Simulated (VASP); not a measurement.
Input of a VASP 6.6.1 run:

Contents of INCAR:

```
ALGO = Normal
EDIFF = 1E-6
ENCUT = 520
GGA = PE
ISIF = 2
ISMEAR = 0
LASPH = T
LCHARG = F
LREAL = F
LWAVE = F
NBANDS = 35
NELM = 60
PREC = Accurate
SIGMA = 0.1
```

File KPOINTS:

```
k-points
0
Gamma
  4 4 4
```

POSCAR

```
ZnGe3
1.0
    4.2891900000      0.0237800000     -0.0311000000
    0.0237800000      4.2856000000     -0.0045300000
   -0.0311000000     -0.0045300000      4.3099900000
Zn Ge
1 3
Direct
    0.0044300000      0.0009700000      0.0081800000
    0.9925041599      0.5000769395      0.5057847187
    0.4958000000      0.9970100000      0.5061200000
    0.5068700000      0.5053100000      0.0008500000
```

Potentials or basis: VASP PAW PBE potentials, release 64 (Zn, Ge_d).

The run is started by

```sh
$ cat potpaw_PBE.64/Zn/POTCAR potpaw_PBE.64/Ge_d/POTCAR > POTCAR
$ mpirun -np 1 vasp_std > vasp.out
```

Q: Predict the band gap on the k mesh.

A: Zero (band 27 reaches 6.13 eV, above the bottom of band 28 at 2.12 eV).

Q: Predict the largest force.

A: 0.031 eV/Å.

Q: Estimate the pressure.

A: -4.1 GPa.

Forces on the atoms (eV/Å):
```
Zn   0.016  0.023  0.009
Ge   0.002 -0.026 -0.010
Ge  -0.026  0.017 -0.007
Ge   0.007 -0.014  0.007
```

Caveat: the k points lie up to 0.37 Å⁻¹ apart.

Cost: the PBE single point behind this (4 atoms in its input) took 2.5 min of wall time on one MPI rank of AMD EPYC 7R13. The host was shared, so the time is rough.
